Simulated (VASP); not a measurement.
Set up this calculation in VASP 6.6.1, as the native input.

```yaml
Task: single point
Functional: PBE
Dispersion: D3(BJ)
Potentials_or_basis: VASP PAW PBE potentials, release 64 (Hf_pv, Te)
Cutoff: 400 eV
k_mesh: 9 × 9 × 1
Occupations: gaussian, width 0.05 eV
Spin: no spin polarisation
Dipole_correction: yes
Further_INCAR_settings: ALGO = Normal; EDIFF = 1e-06; NBANDS = 18; NELMDL = -8
```

The structure of HfTe2 lies in POSCAR:

```
HfTe2
1.0
    3.8655175352      0.0000000000      0.0000000000
   -1.9327587676      3.3476363843      0.0000000000
    0.0000000000      0.0000000000     19.2091257849
Hf Te
1 2
Direct
    0.0000000000      0.0000000000      0.3047802882
    0.3333333333      0.6666666667      0.4013262171
    0.3333333333      0.6666666667      0.2082343593
```

These files were run (other wordings do the same):

INCAR

```
SYSTEM = HfTe2
PREC = Accurate
ENCUT = 400
EDIFF = 1E-6
ISMEAR = 0
SIGMA = 0.05
LREAL = .FALSE.
LASPH = .TRUE.
NELM = 120
ALGO = Normal
ISIF = 2
LWAVE = .FALSE.
LCHARG = .FALSE.
LDIPOL = .TRUE.
IDIPOL = 3
DIPOL = 0.5 0.5 0.305
GGA = PE
IVDW = 12
NBANDS = 18
GGA_COMPAT = .FALSE.
NELMDL = -8
```

KPOINTS

```
regular mesh
0
G
  9 9 1
  0 0 0
```

Potentials or basis: VASP PAW PBE potentials, release 64 (Hf_pv, Te).

Launch:

```console
$ cat potpaw_PBE.64/Hf_pv/POTCAR potpaw_PBE.64/Te/POTCAR > POTCAR
$ mpirun -np 1 vasp_std > vasp.out
```

Results of the run:

The largest force is 0.025 eV/Å. The band gap on the k mesh is 0.25 eV, indirect (least direct gap 0.66 eV) and the dispersion energy per atom is -0.305 eV.

Caveat: spin-orbit coupling is left out, which moves the levels of the heavy elements.

Wall time 2.4 min on 1 thread of Intel Xeon 8259CL (shared host), peak memory 0.32 GiB.
